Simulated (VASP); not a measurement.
# C in VASP: single point with PBEsol

Aim: the single point of C with PBEsol.

Program: VASP 6.6.1. These are calculated values, not measurements. Logs are shortened: lines on timing, memory, paths and dates and some standing lists are left out, and cuts for length are marked.

### 1 The cell of the first run

The cell holds a slab with vacuum, 14 atoms: a = 6.505 Å, b = 6.505 Å, c = 22.188 Å, α = 90.00°, β = 90.00°, γ = 120.00°.

### 2 Single point, PBEsol

Contents of INCAR:

```
SYSTEM = C
  ALGO = Normal
  DIPOL = 0.5 0.5 0.631
  EDIFF = 1E-6
  ENCUT = 520
  GGA = PS
  GGA_COMPAT = .False.
  IDIPOL = 3
  ISIF = 2
  ISMEAR = 0
  LASPH = .True.
  LCHARG = .True.
  LDIPOL = .True.
  LELF = .True.
  LREAL = .False.
  LVACPOTAV = .True.
  LVHAR = .True.
  LWAVE = .False.
  NBANDS = 41
  NELM = 120
  NELMDL = -8
  PREC = Accurate
  SIGMA = 0.04
```

Contents of KPOINTS:

```
k-points
0
Gamma
  6 6 1
  0 0 0
```

Contents of POSCAR:

```
C
1.0
    6.1467210059      2.1292866165      0.0000000000
   -4.9173768048      4.2585732329      0.0000000000
    0.0000000000      0.0000000000     22.1884903969
C
14
Direct
    0.2159776755      0.1436592305      0.6357805158
    0.3563407695      0.5723184450      0.6357805158
    0.5000000000      0.0000000000      0.6270104102
    0.6425289230      0.4293632671      0.6280908759
    0.7868343441      0.8574710770      0.6280908759
    0.9276815550      0.2840223245      0.6357805158
    0.0706367329      0.7131656559      0.6280908759
    0.2619362318      0.9538539661      0.6300616958
    0.4039720032      0.3809134491      0.6331921932
    0.5461460339      0.8080822657      0.6300616958
    0.6919177343      0.2380637682      0.6300616958
    0.8333333333      0.6666666667      0.6324209823
    0.9769414459      0.0960279968      0.6331921932
    0.1190865509      0.5230585541      0.6331921932
```

Potentials or basis: VASP PAW PBE potentials, release 64 (C).

Run with:

```bash
cat potpaw_PBE.64/C/POTCAR > POTCAR
mpirun -np 1 vasp_std > vasp.out
```

OUTCAR:

```text
SYSTEM = C
   EDIFF = 1E-6
   ENCUT = 520
   GGA = PS
   ISIF = 2
   ISMEAR = 0
   LASPH = .True.
   LREAL = .False.
   NELM = 120
   NELMDL = -8
   PREC = Accurate

 ion  position               nearest neighbor table
   1  0.216  0.144  0.636-   9 1.41   8 1.41  13 1.43
   2  0.356  0.572  0.636-  14 1.41  10 1.41   9 1.43
   3  0.500  0.000  0.627-   8 1.42  10 1.42  11 1.42
   4  0.643  0.429  0.628-  12 1.42   9 1.43  11 1.43
   5  0.787  0.857  0.628-  12 1.42  13 1.43  10 1.43
   6  0.928  0.284  0.636-  13 1.41  11 1.41  14 1.43
   7  0.071  0.713  0.628-  12 1.42  14 1.43   8 1.43
   8  0.262  0.954  0.630-   1 1.41   3 1.42   7 1.43
   9  0.404  0.381  0.633-   1 1.41   4 1.43   2 1.43
  10  0.546  0.808  0.630-   2 1.41   3 1.42   5 1.43
  11  0.692  0.238  0.630-   6 1.41   3 1.42   4 1.43
  12  0.833  0.667  0.632-   5 1.42   4 1.42   7 1.42
  13  0.977  0.096  0.633-   6 1.41   5 1.43   1 1.43
  14  0.119  0.523  0.633-   2 1.41   7 1.43   6 1.43

  LATTYP: Found a hexagonal cell.
 ALAT       =     6.5050780641
 C/A-ratio  =     3.4109491352

  Lattice vectors:

 A1 = (   6.1467210059,   2.1292866165,   0.0000000000)
 A2 = (  -4.9173768048,   4.2585732329,   0.0000000000)
 A3 = (   0.0000000000,   0.0000000000,  22.1884903969)

Analysis of symmetry for initial positions (statically):
=====================================================================
 Subroutine PRICEL returns:
 Original cell was already a primitive cell.

 Routine SETGRP: Setting up the symmetry group for a
 hexagonal supercell.

 Subroutine GETGRP returns: Found  3 space group operations
 (whereof  1 operations were pure point group operations)
 out of a pool of 24 trial point group operations.

The static configuration has the point symmetry C_1 .
 The point group associated with its full space group is C_3 .

Analysis of symmetry for dynamics (positions and initial velocities):
=====================================================================
 Subroutine PRICEL returns:
 Original cell was already a primitive cell.

 Routine SETGRP: Setting up the symmetry group for a
 hexagonal supercell.

 Subroutine GETGRP returns: Found  3 space group operations
 (whereof  1 operations were pure point group operations)
 out of a pool of 24 trial point group operations.

The dynamic configuration has the point symmetry C_1 .
 The point group associated with its full space group is C_3 .

[... 122 lines left out ...]
   IALGO  =     38    algorithm
   IMIX   =      4    mixing-type and parameters
     AMIX     =   0.40;   BMIX     =  1.00
     AMIX_MAG =   1.60;   BMIX_MAG =  1.00
  volume/ion in A,a.u.               =      58.08       391.95
  Fermi-wavevector in a.u.,A,eV,Ry     =   0.671042  1.268086  6.126668  0.450297
  Thomas-Fermi vector in A             =   1.746742
   LORBIT       =      0    0 simple, 1 ext, 2 COOP (PROOUT), +10 PAW based schemes
   GGA     = PS    functional components
   LHFCALC =     F    Hartree Fock is set to
   AEXX    =    0.0000 exact exchange contribution
   IVDW    =     0    specifies the selected vdW correction
   LEPSILON=     F    determine dielectric tensor
   LRPA    =     F    only Hartree local field effects (RPA)
 non-spin polarized calculation
 Gauss-broadening in eV      SIGMA  =   0.04
  energy-cutoff  :      520.00
  volume of cell :      813.14
 maximum number of plane-waves:     21942
   NGX = 25   NGY = 25   NGZ = 83

 dipolmoment           0.000000      0.000000      0.000025 electrons x Angstroem

 number of electron      56.0000000 magnetization

 dipolmoment           0.000000      0.000000     -0.000606 electrons x Angstroem

 Free energy of the ion-electron system (eV)
  ---------------------------------------------------
  ext. energy  EPLUGINS =         0.00000000
  ---------------------------------------------------
  free energy    TOTEN  =      -134.64320905 eV

  energy without entropy =     -134.64125351  energy(sigma->0) =     -134.64223128

 E-fermi :  -2.9620     XC(G=0):  -1.9483

 val. band max:       -2.9819122749   @ k =   0.3333   0.3333   0.0000
 cond. band min:      -2.9420225239   @ k =   0.3333   0.3333   0.0000
 fundamental gap:      0.0398897510
 Fermi energy:        -2.9619673994

 k-point     1 :       0.0000    0.0000    0.0000
  band No.  band energies     occupation
      1     -22.4802      2.00000
      2     -19.1977      2.00000
      3     -19.1952      2.00000
      4     -19.1952      2.00000
      5     -19.1388      2.00000
      6     -19.1031      2.00000
[... 333 lines left out ...]
     39       3.0655      0.00000
     40       3.0665      0.00000
 [bands above 40 left out]

------------------------ aborting loop because EDIFF is reached ----------------------------------------

  FORCE on cell =-STRESS in cart. coord.  units (eV):
  Direction    XX          YY          ZZ          XY          YZ          ZX
  --------------------------------------------------------------------------------------
  -------------------------------------------------------------------------------------
  Total        0.0828029      0.0828029     -0.6733398     -0.0000000      0.0000000     -0.0000000
  in kB        0.1631522      0.1631522     -1.3267267     -0.0000000      0.0000000     -0.0000000
  external PRESSURE =      -0.3334741 kB  Pullay stress =       0.0000000 kB

 VOLUME and BASIS-vectors are now :
 -----------------------------------------------------------------------------
  energy-cutoff  :      520.00
  volume of cell :      813.14
      direct lattice vectors                 reciprocal lattice vectors
     6.146721006  2.129286616  0.000000000     0.116205976  0.134183103  0.000000000
    -4.917376805  4.258573233  0.000000000    -0.058102988  0.167728879  0.000000000
     0.000000000  0.000000000 22.188490397     0.000000000  0.000000000  0.045068411

 POSITION                                       TOTAL-FORCE (eV/Angst)
 -----------------------------------------------------------------------------------
      0.62113      1.07166     14.10701        -0.410420     -0.318563     -0.963853
     -0.62398      3.19601     14.10701         0.481093     -0.196152     -0.963853
      3.07336      1.06464     13.91241         0.000000      0.000000      0.762871
      1.83811      3.19660     13.93639         0.285803     -0.254399      1.186730
      0.61994      5.32700     13.93639        -0.363218     -0.120313      1.186730
      4.30555      3.18483     14.10701        -0.070674      0.514715     -0.963853
     -3.07272      3.18747     13.93639         0.077415      0.374712      1.186730
     -3.08041      4.61979     13.98012         0.471427     -0.413356     -0.223224
      0.61001      2.48232     14.04958         0.208897      0.434305      0.275456
     -0.61664      4.60418     13.98012         0.122263      0.614946     -0.223224
      3.08238      2.48710     13.98012        -0.593690     -0.201590     -0.223224
      1.84402      4.61345     14.03247         0.000000      0.000000     -1.588200
      5.53278      2.48913     14.04958         0.271670     -0.398063      0.275456
     -1.84008      2.48105     14.04958        -0.480567     -0.036242      0.275456
 -----------------------------------------------------------------------------------
    total drift:                               -0.000000      0.000001     -0.000174

  FREE ENERGIE OF THE ION-ELECTRON SYSTEM (eV)
  ---------------------------------------------------
  free  energy   TOTEN  =      -134.6432090517 eV

  energy  without entropy=     -134.6412535121  energy(sigma->0) =     -134.64223128

 vacuum level on the upper side and lower side of the slab         1.363         1.366
```

Wall time 9.4 min (1 thread of Oxide Virtual Turin-like, shared host); peak memory 0.79 GiB.

Results:

| Property | Result |
| --- | --- |
| Free energy | -134.6432 eV |
| Largest force | 1.588 eV/Å |

Forces in eV/Å, atoms in the order of the input:
```
C   -0.410 -0.319 -0.964
C    0.481 -0.196 -0.964
C    0.000  0.000  0.763
C    0.286 -0.254  1.187
C   -0.363 -0.120  1.187
C   -0.071  0.515 -0.964
C    0.077  0.375  1.187
C    0.471 -0.413 -0.223
C    0.209  0.434  0.275
C    0.122  0.615 -0.223
C   -0.594 -0.202 -0.223
C    0.000  0.000 -1.588
C    0.272 -0.398  0.275
C   -0.481 -0.036  0.275
```

Caveat: the PAW data sets were made with another functional, which shifts forces and pressure a little.
